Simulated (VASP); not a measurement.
# Al4N in VASP: single point with PBEsol

Aim: the single point of Al4N with PBEsol.

Program: VASP 6.6.1. These are calculated values, not measurements. Logs are shortened: lines on timing, memory, paths and dates and some standing lists are left out, and cuts for length are marked.

## 1. The cell of the first run

The cell holds a slab with vacuum, 5 atoms: a = 2.839 Å, b = 4.015 Å, c = 19.716 Å, α = 90.00°, β = 90.00°, γ = 90.00°.

## 2. Single point, PBEsol

Contents of INCAR:

```
ALGO = Normal
DIPOL = 0.5 0.5 0.342
EDIFF = 1E-6
ENCUT = 520
GGA = PS
GGA_COMPAT = F
IDIPOL = 3
ISIF = 2
ISMEAR = 0
LASPH = T
LCHARG = F
LDIPOL = T
LREAL = F
LWAVE = F
NBANDS = 16
NELM = 120
NELMDL = -8
PREC = Accurate
SIGMA = 0.1
```

Contents of KPOINTS:

```
k-points
0
Gamma
  9 7 1
```

Contents of POSCAR:

```
Al4N
1.0
    2.8390753335      0.0000000000      0.0000000000
    0.0000000000      4.0150588412      0.0000000000
    0.0000000000      0.0000000000     19.7163007569
Al N
4 1
Direct
    0.5000000000      0.5000000000      0.2028778141
    0.0000000000      0.0000000000      0.2748759888
    0.5000000000      0.5000000000      0.3489712104
    0.0000000000      0.0000000000      0.4167262844
    0.5000000000      0.0000000000      0.4643316191
```

Potentials or basis: VASP PAW PBE potentials, release 64 (Al, N).

Command:

```bash
$ cat potpaw_PBE.64/Al/POTCAR potpaw_PBE.64/N/POTCAR > POTCAR
$ mpirun -np 1 vasp_std > vasp.out
```

OUTCAR:

```text
EDIFF = 1E-6
   ENCUT = 520
   GGA = PS
   ISIF = 2
   ISMEAR = 0
   LASPH = T
   LREAL = F
   NELM = 120
   NELMDL = -8
   PREC = Accurate

 ion  position               nearest neighbor table
   1  0.500  0.500  0.203-   2 2.84   2 2.84   2 2.84   2 2.84   3 2.88
   2  0.000  0.000  0.275-   4 2.80   1 2.84   1 2.84   1 2.84   1 2.84   3 2.86   3 2.86   3 2.86
                             3 2.86
   3  0.500  0.500  0.349-   4 2.80   4 2.80   4 2.80   4 2.80   2 2.86   2 2.86   2 2.86   2 2.86
                             1 2.88
   4  0.000  0.000  0.417-   5 1.70   5 1.70   2 2.80   3 2.80   3 2.80   3 2.80   3 2.80
   5  0.500  0.000  0.464-   4 1.70   4 1.70

  LATTYP: Found a simple orthorhombic cell.
 ALAT       =     2.8390753335
 B/A-ratio  =     1.4142135624
 C/A-ratio  =     6.9446204982

  Lattice vectors:

 A1 = (   2.8390753335,   0.0000000000,   0.0000000000)
 A2 = (   0.0000000000,   4.0150588412,   0.0000000000)
 A3 = (   0.0000000000,   0.0000000000,  19.7163007569)

Analysis of symmetry for initial positions (statically):
=====================================================================
 Subroutine PRICEL returns:
 Original cell was already a primitive cell.

 Routine SETGRP: Setting up the symmetry group for a
 simple orthorhombic supercell.

 Subroutine GETGRP returns: Found  4 space group operations
 (whereof  4 operations were pure point group operations)
 out of a pool of  8 trial point group operations.

The static configuration has the point symmetry C_2v.

Analysis of symmetry for dynamics (positions and initial velocities):
=====================================================================
 Subroutine PRICEL returns:
 Original cell was already a primitive cell.

 Routine SETGRP: Setting up the symmetry group for a
 simple orthorhombic supercell.

 Subroutine GETGRP returns: Found  4 space group operations
 (whereof  4 operations were pure point group operations)
 out of a pool of  8 trial point group operations.

The dynamic configuration has the point symmetry C_2v.

 Subroutine INISYM returns: Found  4 space group operations
 (whereof  4 operations are pure point group operations),
 and found     1 'primitive' translations

----------------------------------------------------------------------------------------

                                     Primitive cell

  volume of cell :     224.7472
[... 99 lines left out ...]
   TEBEG  =    0.0;   TEEND  =   0.0 temperature during run
   PSTRESS=    0.0 pullay stress
   NELECT =      17.0000    total number of electrons
   NUPDOWN=      -1.0000    fix difference up-down
   EMIN   =  10.00;   EMAX   =-10.00  energy-range for DOS
   EFERMI =   0.00;   METHOD = LEGACY
   ISMEAR =     0;   SIGMA  =   0.10  broadening in eV -4-tet -1-fermi 0-gaus
   EFERMI_NEDOS =   21; number of points for ismear=-14 and -15
   IALGO  =     38    algorithm
   IMIX   =      4    mixing-type and parameters
     AMIX     =   0.40;   BMIX     =  1.00
     AMIX_MAG =   1.60;   BMIX_MAG =  1.00
  volume/ion in A,a.u.               =      44.95       303.33
  Fermi-wavevector in a.u.,A,eV,Ry     =   0.692351  1.308354  6.521953  0.479350
  Thomas-Fermi vector in A             =   1.774259
   LORBIT       =      0    0 simple, 1 ext, 2 COOP (PROOUT), +10 PAW based schemes
   GGA     = PS    functional components
   LHFCALC =     F    Hartree Fock is set to
   AEXX    =    0.0000 exact exchange contribution
   IVDW    =     0    specifies the selected vdW correction
   LEPSILON=     F    determine dielectric tensor
   LRPA    =     F    only Hartree local field effects (RPA)
 non-spin polarized calculation
 Gauss-broadening in eV      SIGMA  =   0.10
  energy-cutoff  :      520.00
  volume of cell :      224.75
 maximum number of plane-waves:      6077
 NGX is ok and might be reduce to    24
   NGX = 11   NGY = 15   NGZ = 73

 dipolmoment           0.000000      0.000000     -0.005323 electrons x Angstroem

 number of electron      17.0000000 magnetization

 dipolmoment           0.000000      0.000000      0.212069 electrons x Angstroem

 Free energy of the ion-electron system (eV)
  ---------------------------------------------------
  ext. energy  EPLUGINS =         0.00000000
  ---------------------------------------------------
  free energy    TOTEN  =       -22.47666147 eV

  energy without entropy =      -22.46321430  energy(sigma->0) =      -22.46993788

 E-fermi :  -1.6610     XC(G=0):  -4.2391

 val. band max:       -1.7644682140   @ k =   0.2222   0.2857   0.0000
 cond. band min:      -1.6575263314   @ k =   0.1111   0.0000   0.0000
 fundamental gap:      0.1069418826
 Fermi energy:        -1.6610226603

 k-point     1 :       0.0000    0.0000    0.0000
  band No.  band energies     occupation
      1     -15.4740      2.00000
      2     -11.6799      2.00000
      3      -8.7190      2.00000
      4      -5.0163      2.00000
      5      -4.1799      2.00000
      6      -2.9065      2.00000
[... 357 lines left out ...]
      3      -6.0318      2.00000
      4      -5.4286      2.00000
      5      -4.5642      2.00000
      6      -4.2028      2.00000
[... 8 lines left out ...]
     15       2.8943      0.00000
     16       4.1326      0.00000

------------------------ aborting loop because EDIFF is reached ----------------------------------------

 vacuum level on the upper side and lower side of the slab       (xc-potential included)         1.620        -1.658

  FORCE on cell =-STRESS in cart. coord.  units (eV):
  Direction    XX          YY          ZZ          XY          YZ          ZX
  --------------------------------------------------------------------------------------
  -------------------------------------------------------------------------------------
  Total        7.5058063     -0.8108023      0.1915529      0.0000000      0.0000000      0.0000000
  in kB       53.5073782     -5.7800459      1.3655419      0.0000000      0.0000000      0.0000000
  external PRESSURE =      16.3642914 kB  Pullay stress =       0.0000000 kB

 VOLUME and BASIS-vectors are now :
 -----------------------------------------------------------------------------
  energy-cutoff  :      520.00
  volume of cell :      224.75
      direct lattice vectors                 reciprocal lattice vectors
     2.839075333  0.000000000  0.000000000     0.352227357  0.000000000  0.000000000
     0.000000000  4.015058841  0.000000000     0.000000000  0.249062352  0.000000000
     0.000000000  0.000000000 19.716300757     0.000000000  0.000000000  0.050719454

 POSITION                                       TOTAL-FORCE (eV/Angst)
 -----------------------------------------------------------------------------------
      1.41954      2.00753      4.00000         0.000000      0.000000      0.130562
      0.00000      0.00000      5.41954         0.000000      0.000000     -0.278840
      1.41954      2.00753      6.88042         0.000000      0.000000      0.071091
      0.00000      0.00000      8.21630         0.000000      0.000000      0.019234
      1.41954      0.00000      9.15490         0.000000      0.000000      0.057953
 -----------------------------------------------------------------------------------
    total drift:                                0.000000      0.000000     -0.000098

  FREE ENERGIE OF THE ION-ELECTRON SYSTEM (eV)
  ---------------------------------------------------
  free  energy   TOTEN  =       -22.4766614679 eV

  energy  without entropy=      -22.4632142954  energy(sigma->0) =      -22.46993788

 vacuum level on the upper side and lower side of the slab         5.926         2.558
```

OSZICAR:

```text
N       E                     dE             d eps       ncg     rms          rms(c)
DAV:   1     0.768235042405E+02    0.76824E+02   -0.52418E+03   640   0.732E+02
DAV:   2    -0.132120860555E+02   -0.90036E+02   -0.81608E+02   920   0.146E+02
DAV:   3    -0.273295388144E+02   -0.14117E+02   -0.13675E+02   888   0.589E+01
[... 21 lines left out ...]
DAV:  25    -0.224766405639E+02   -0.41822E-04   -0.58079E-06   768   0.116E-02    0.197E-03
DAV:  26    -0.224766486852E+02   -0.81213E-05   -0.77296E-07   600   0.480E-03    0.218E-03
DAV:  27    -0.224766594260E+02   -0.10741E-04   -0.10627E-06   656   0.354E-03    0.113E-03
DAV:  28    -0.224766604780E+02   -0.10520E-05   -0.12186E-07   656   0.204E-03    0.284E-04
DAV:  29    -0.224766614679E+02   -0.98992E-06   -0.78302E-08   576   0.133E-03
   1 F= -.22476661E+02 E0= -.22469938E+02  d E =-.134472E-01
```

stdout:

```text
POSCAR found type information on POSCAR AlN
 POSCAR found :  2 types and       5 ions
 scaLAPACK will be used
 -----------------------------------------------------------------------------
|                                                                             |
|                                                                             |
|     You enforced a specific xc type in the INCAR file but a different       |
|     I HOPE YOU KNOW WHAT YOU ARE DOING!                                     |
|                                                                             |
 -----------------------------------------------------------------------------

 LDA part: xc-table for (Slater+PW92), standard interpolation
 POSCAR, INCAR and KPOINTS ok, starting setup
 FFT: planning ... GRIDC
 FFT: planning ... GRID_SOFT
 FFT: planning ... GRID
 WAVECAR not read
 entering main loop
```

It took 2.2 min on 1 thread of Intel Xeon 8481C, shared host; peak memory 0.35 GiB.

Results:

| Item | Value |
| --- | --- |
| Free energy | -22.4767 eV |
| Largest force | 0.279 eV/Å |
| Band gap on the k mesh | zero (an odd number of electrons rules out a gap without spin polarisation) |

Forces on the atoms (eV/Å):
```
Al   0.000  0.000  0.131
Al   0.000  0.000 -0.279
Al   0.000  0.000  0.071
Al   0.000  0.000  0.019
N    0.000  0.000  0.058
```

Caveat: the PAW data sets were made with another functional, which shifts forces and pressure a little.

The gap in the log of VASP goes by the Fermi energy; the results here count the filled bands.